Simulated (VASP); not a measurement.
# HfC5 (P4/mmm) in VASP: further runs

Aim: see how the results for HfC5 move with the level of theory and the settings. Levels: PBE, r2SCAN. Tasks: single point.

Everything below comes from runs of VASP 6.6.1. Logs are shortened: lines on timing, memory, paths and dates and some standing lists are left out, and cuts for length are marked.

### 1 The cell of the first run

The structure is tetragonal, space group P4/mmm (No. 123). Conventional cell: a = 3.353 Å, b = 3.353 Å, c = 6.821 Å, α = 90.00°, β = 90.00°, γ = 90.00°. Hf (site symmetry 4/mmm) has 4 C at 2.37 Å within 3.1 Å. C (site symmetry m2m) has 3 C at 1.33 to 1.43 Å within 1.8 Å. C (site symmetry 4/mmm) has 4 Hf at 2.37 Å within 3.1 Å.

The cell was generated, and may not be a known phase.

### 2 Single point, PBE

INCAR reads:

```
PREC = Accurate
ENCUT = 600
EDIFF = 1E-6
ISMEAR = 0
SIGMA = 0.1
LREAL = False
LASPH = True
NELM = 120
ALGO = Normal
ISIF = 2
LWAVE = False
LCHARG = True
GGA = PE
LELF = True
LVHAR = True
NBANDS = 24
GGA_COMPAT = False
```

KPOINTS reads:

```
regular mesh
0
Gamma
  6 6 4
```

POSCAR reads:

```
HfC5
1.0
    3.3534479353      0.0000000000      0.0000000000
    0.0000000000      3.3534479353      0.0000000000
    0.0000000000      0.0000000000      6.8213418011
Hf C
1 5
Direct
    0.5000000000      0.5000000000      0.0000000000
    0.3009857694      0.0000000000      0.5000000000
    0.6990142306      0.0000000000      0.5000000000
    0.0000000000      0.6990142306      0.5000000000
    0.0000000000      0.3009857694      0.5000000000
    0.0000000000      0.0000000000      0.0000000000
```

Potentials or basis: VASP PAW PBE potentials, release 64 (Hf_pv, C).

Command:

```
$ cat potpaw_PBE.64/Hf_pv/POTCAR potpaw_PBE.64/C/POTCAR > POTCAR
$ mpirun -np 1 vasp_std > vasp.out
```

OUTCAR:

```text
PREC = Accurate
   ENCUT = 600
   EDIFF = 1E-6
   ISMEAR = 0
   LREAL = False
   LASPH = True
   NELM = 120
   ISIF = 2
   GGA = PE

 ion  position               nearest neighbor table
   1  0.500  0.500  0.000-   6 2.37   6 2.37   6 2.37   6 2.37
   2  0.301  0.000  0.500-   3 1.33   4 1.43   5 1.43   3 2.02
   3  0.699  0.000  0.500-   2 1.33   4 1.43   5 1.43   2 2.02
   4  0.000  0.699  0.500-   5 1.33   3 1.43   2 1.43   5 2.02
   5  0.000  0.301  0.500-   4 1.33   3 1.43   2 1.43   4 2.02
   6  0.000  0.000  0.000-   1 2.37   1 2.37   1 2.37   1 2.37

  LATTYP: Found a simple tetragonal cell.
 ALAT       =     3.3534479353
 C/A-ratio  =     2.0341278388

  Lattice vectors:

 A1 = (   3.3534479353,   0.0000000000,   0.0000000000)
 A2 = (   0.0000000000,   3.3534479353,   0.0000000000)
 A3 = (   0.0000000000,   0.0000000000,   6.8213418011)

Analysis of symmetry for initial positions (statically):
=====================================================================
 Subroutine PRICEL returns:
 Original cell was already a primitive cell.

 Routine SETGRP: Setting up the symmetry group for a
 simple tetragonal supercell.

 Subroutine GETGRP returns: Found 16 space group operations
 (whereof 16 operations were pure point group operations)
 out of a pool of 16 trial point group operations.

The static configuration has the point symmetry D_4h.

Analysis of symmetry for dynamics (positions and initial velocities):
=====================================================================
 Subroutine PRICEL returns:
 Original cell was already a primitive cell.

 Routine SETGRP: Setting up the symmetry group for a
 simple tetragonal supercell.

 Subroutine GETGRP returns: Found 16 space group operations
 (whereof 16 operations were pure point group operations)
 out of a pool of 16 trial point group operations.

The dynamic configuration has the point symmetry D_4h.

 Subroutine INISYM returns: Found 16 space group operations
 (whereof 16 operations are pure point group operations),
 and found     1 'primitive' translations

----------------------------------------------------------------------------------------

                                     Primitive cell

  volume of cell :      76.7102

  direct lattice vectors                    reciprocal lattice vectors
[... 97 lines left out ...]
   EDIFFG = 0.1E-04   stopping-criterion for IOM
   NSW    =      0    number of steps for IOM
   IBRION =     -1    ionic relax: 0-MD 1-quasi-New 2-CG
   NFREE  =      0    steps in history (QN), initial steepest desc. (CG)
   ISIF   =      2    stress and relaxation
   ISYM   =      2    0-nonsym 1-usesym 2-fastsym
   POTIM  = 0.5000    time-step for ionic-motion
   TEBEG  =    0.0;   TEEND  =   0.0 temperature during run
   PSTRESS=    0.0 pullay stress
   NELECT =      30.0000    total number of electrons
   NUPDOWN=      -1.0000    fix difference up-down
   EMIN   =  10.00;   EMAX   =-10.00  energy-range for DOS
   EFERMI =   0.00;   METHOD = LEGACY
   ISMEAR =     0;   SIGMA  =   0.10  broadening in eV -4-tet -1-fermi 0-gaus
   EFERMI_NEDOS =   21; number of points for ismear=-14 and -15
   IALGO  =     38    algorithm
   IMIX   =      4    mixing-type and parameters
     AMIX     =   0.40;   BMIX     =  1.00
     AMIX_MAG =   1.60;   BMIX_MAG =  1.00
  volume/ion in A,a.u.               =      12.79        86.28
  Fermi-wavevector in a.u.,A,eV,Ry     =   1.197193  2.262367 19.500846  1.433272
  Thomas-Fermi vector in A             =   2.333114
   LORBIT       =      0    0 simple, 1 ext, 2 COOP (PROOUT), +10 PAW based schemes
   GGA     = PE    functional components
   LHFCALC =     F    Hartree Fock is set to
   AEXX    =    0.0000 exact exchange contribution
   IVDW    =     0    specifies the selected vdW correction
   LEPSILON=     F    determine dielectric tensor
   LRPA    =     F    only Hartree local field effects (RPA)
 non-spin polarized calculation
 Gauss-broadening in eV      SIGMA  =   0.10
  energy-cutoff  :      600.00
  volume of cell :       76.71
 maximum number of plane-waves:      2604
 NGX is ok and might be reduce to    28

 number of electron      29.9999997 magnetization

 Free energy of the ion-electron system (eV)
  ---------------------------------------------------
  ext. energy  EPLUGINS =         0.00000000
  ---------------------------------------------------
  free energy    TOTEN  =       -52.36355177 eV

  energy without entropy =      -52.35406848  energy(sigma->0) =      -52.35881012

 E-fermi :   3.3260     XC(G=0):  -9.9199

 val. band max:        3.3066619063   @ k =   0.1667   0.0000   0.0000
 cond. band min:       3.4568110217   @ k =   0.1667   0.0000   0.0000
 fundamental gap:      0.1501491154
 Fermi energy:         3.3260241395

 k-point     1 :       0.0000    0.0000    0.0000
  band No.  band energies     occupation
      1     -28.1094      2.00000
      2     -27.1996      2.00000
      3     -27.1996      2.00000
      4     -16.3465      2.00000
      5      -8.0260      2.00000
      6      -7.8138      2.00000
[... 637 lines left out ...]
     23       9.7034      0.00000
     24      11.3182      0.00000

 [... further k-points ...]

------------------------ aborting loop because EDIFF is reached ----------------------------------------

  FORCE on cell =-STRESS in cart. coord.  units (eV):
  Direction    XX          YY          ZZ          XY          YZ          ZX
  --------------------------------------------------------------------------------------
  -------------------------------------------------------------------------------------
  Total       -0.2757315     -0.2757315      0.5213430      0.0000000      0.0000000      0.0000000
  in kB       -5.7589597     -5.7589597     10.8888290      0.0000000      0.0000000      0.0000000
  external PRESSURE =      -0.2096968 kB  Pullay stress =       0.0000000 kB

 VOLUME and BASIS-vectors are now :
 -----------------------------------------------------------------------------
  energy-cutoff  :      600.00
  volume of cell :       76.71
      direct lattice vectors                 reciprocal lattice vectors
     3.353447935  0.000000000  0.000000000     0.298200544  0.000000000  0.000000000
     0.000000000  3.353447935  0.000000000     0.000000000  0.298200544  0.000000000
     0.000000000  0.000000000  6.821341801     0.000000000  0.000000000  0.146598723

 POSITION                                       TOTAL-FORCE (eV/Angst)
 -----------------------------------------------------------------------------------
      1.67672      1.67672      0.00000        -0.000000      0.000000     -0.000000
      1.00934      0.00000      3.41067        -0.630117      0.000000      0.000000
      2.34411      0.00000      3.41067         0.630117      0.000000     -0.000000
      0.00000      2.34411      3.41067        -0.000000      0.630117     -0.000000
      0.00000      1.00934      3.41067        -0.000000     -0.630117      0.000000
      0.00000      0.00000      0.00000        -0.000000      0.000000     -0.000000
 -----------------------------------------------------------------------------------
    total drift:                                0.000000      0.000000      0.000000

  FREE ENERGIE OF THE ION-ELECTRON SYSTEM (eV)
  ---------------------------------------------------
  free  energy   TOTEN  =       -52.3635517660 eV

  energy  without entropy=      -52.3540684809  energy(sigma->0) =      -52.35881012
```

OSZICAR:

```text
N       E                     dE             d eps       ncg     rms          rms(c)
DAV:   1     0.121845546712E+03    0.12185E+03   -0.16667E+04  1440   0.130E+03
DAV:   2    -0.507965013361E+02   -0.17264E+03   -0.16075E+03  1888   0.278E+02
DAV:   3    -0.602891337670E+02   -0.94926E+01   -0.94066E+01  1872   0.556E+01
DAV:   4    -0.604429421835E+02   -0.15381E+00   -0.15366E+00  1824   0.795E+00
DAV:   5    -0.604463491938E+02   -0.34070E-02   -0.34064E-02  1992   0.106E+00    0.403E+01
DAV:   6    -0.533515696425E+02    0.70948E+01   -0.20191E+01  1728   0.174E+01    0.320E+01
DAV:   7    -0.525987990433E+02    0.75277E+00   -0.54856E+00  1816   0.857E+00    0.195E+01
DAV:   8    -0.524513209896E+02    0.14748E+00   -0.11907E+00  1728   0.532E+00    0.226E+00
DAV:   9    -0.523745320075E+02    0.76789E-01   -0.43507E-01  1752   0.282E+00    0.209E+00
DAV:  10    -0.523679188780E+02    0.66131E-02   -0.20274E-02  1704   0.697E-01    0.138E+00
DAV:  11    -0.523643134446E+02    0.36054E-02   -0.60787E-03  1768   0.323E-01    0.625E-01
DAV:  12    -0.523636194279E+02    0.69402E-03   -0.25856E-03  1752   0.228E-01    0.114E-01
DAV:  13    -0.523635624054E+02    0.57022E-04   -0.34268E-04  1832   0.844E-02    0.102E-01
DAV:  14    -0.523635501855E+02    0.12220E-04   -0.71822E-05  1688   0.446E-02    0.110E-02
DAV:  15    -0.523635512682E+02   -0.10827E-05   -0.63903E-06  1816   0.138E-02    0.595E-03
DAV:  16    -0.523635517660E+02   -0.49789E-06   -0.17386E-06  1432   0.635E-03
   1 F= -.52363552E+02 E0= -.52358810E+02  d E =-.948329E-02
```

stdout:

```text
POSCAR found type information on POSCAR HfC
 POSCAR found :  2 types and       6 ions
 scaLAPACK will be used
 LDA part: xc-table for (Slater+PW92), standard interpolation
 POSCAR, INCAR and KPOINTS ok, starting setup
 FFT: planning ... GRIDC
 FFT: planning ... GRID_SOFT
 FFT: planning ... GRID
 WAVECAR not read
 entering main loop
```

Wall time 66 s (1 thread of Intel Xeon 8481C, shared host); peak memory 0.23 GiB.

What came out:

| Item | Value |
| --- | --- |
| Free energy | -52.3636 eV |
| Pressure | 0.0 GPa |
| Largest force | 0.630 eV/Å |
| Band gap on the k mesh | zero (bands 15 and 16 overlap by 1.64 eV) |

Forces in eV/Å, atoms in the order of the input:
```
Hf   0.000  0.000  0.000
C   -0.630  0.000  0.000
C    0.630  0.000  0.000
C    0.000  0.630  0.000
C    0.000 -0.630  0.000
C    0.000  0.000  0.000
```

Caveat: spin-orbit coupling is left out, which moves the levels of the heavy elements.

### 3 Single point, r2SCAN

This run uses another cell than the first one, of 13.65 Å³/atom.

POSCAR reads:

```
HfC5
1.0
    3.3533923845      0.0000000000      0.0000000000
    0.0000000000      3.3533923845      0.0000000000
    0.0000000000      0.0000000000      7.2805623473
Hf C
1 5
Direct
    0.5000000000      0.5000000000      0.0000000000
    0.3007724546      0.0000000000      0.5000000000
    0.6992275454      0.0000000000      0.5000000000
    0.0000000000      0.6992275454      0.5000000000
    0.0000000000      0.3007724546      0.5000000000
    0.0000000000      0.0000000000      0.0000000000
```

INCAR.step1 reads:

```
SYSTEM = HfC5
ALGO = Normal ; EDIFF = 1E-5
ENCUT = 660 ; GGA = PE
GGA_COMPAT = .False. ; ISMEAR = 0
LASPH = .True. ; LCHARG = .False.
LREAL = .False. ; LWAVE = .True.
NBANDS = 24 ; NELM = 120
PREC = Accurate ; SIGMA = 0.1
```

INCAR.step2 reads:

```
SYSTEM = HfC5
ALGO = Normal ; EDIFF = 1E-6
ENCUT = 660 ; GGA_COMPAT = .False.
ISIF = 2 ; ISMEAR = 0
ISTART = 1 ; LASPH = .True.
LCHARG = .False. ; LMIXTAU = .True.
LREAL = .False. ; LWAVE = .False.
METAGGA = R2SCAN ; NBANDS = 24
NELM = 120 ; PREC = Accurate
SIGMA = 0.1
```

KPOINTS reads:

```
k-points
0
Gamma
  10 10 6
  0 0 0
```

Potentials or basis: VASP PAW PBE potentials, release 64 (Hf_pv, C).

Command:

```
$ cat potpaw_PBE.64/Hf_pv/POTCAR potpaw_PBE.64/C/POTCAR > POTCAR
$ cp INCAR.step1 INCAR
$ mpirun -np 1 vasp_std > vasp.out
$ cp INCAR.step2 INCAR
$ mpirun -np 1 vasp_std > vasp.out
```

Wall time 13 min (1 thread of Oxide Virtual Turin-like, shared host); peak memory 0.33 GiB.

Results (log left out):

| Property | Result |
| --- | --- |
| Free energy | -91.2983 eV |
| Pressure | -3.0 GPa |
| Largest force | 0.136 eV/Å |
| Band gap on the k mesh | zero (bands 15 and 16 overlap by 1.51 eV) |

Forces in eV/Å, atoms in the order of the input:
```
Hf   0.000  0.000  0.000
C    0.136  0.000  0.000
C   -0.136  0.000  0.000
C    0.000 -0.136  0.000
C    0.000  0.136  0.000
C    0.000  0.000  0.000
```

Stress tensor (GPa, compression positive):
```
-3.95  0.00  0.00
 0.00 -3.95  0.00
 0.00  0.00 -1.17
```

Levels at points of the mesh, in eV from the Fermi level:
| k point | band 13 | band 14 | band 15 | band 16 | band 17 | band 18 |
| --- | --- | --- | --- | --- | --- | --- |
| (0.00, 0.00, 0.00) | -0.02 | 0.32 | 1.12 | 1.12 | 1.90 | 3.15 |
| (0.50, 0.00, 0.00) | -3.36 | -2.06 | -1.68 | 1.42 | 3.68 | 4.74 |
| (0.50, 0.50, 0.00) | -2.89 | -1.08 | -1.08 | 1.03 | 1.22 | 1.22 |
| (0.00, 0.00, 0.50) | -0.05 | 0.97 | 1.11 | 1.11 | 1.95 | 3.28 |
| (0.50, 0.00, 0.50) | -3.23 | -2.07 | -1.94 | 1.90 | 3.69 | 4.29 |
| (0.50, 0.50, 0.50) | -2.89 | -0.97 | -0.97 | 0.81 | 0.99 | 0.99 |

Caveat: the cell stands under tension; the PAW data sets were made with another functional, which shifts forces and pressure a little; spin-orbit coupling is left out, which moves the levels of the heavy elements.

The gap in the log of VASP goes by the Fermi energy; the results here count the filled bands.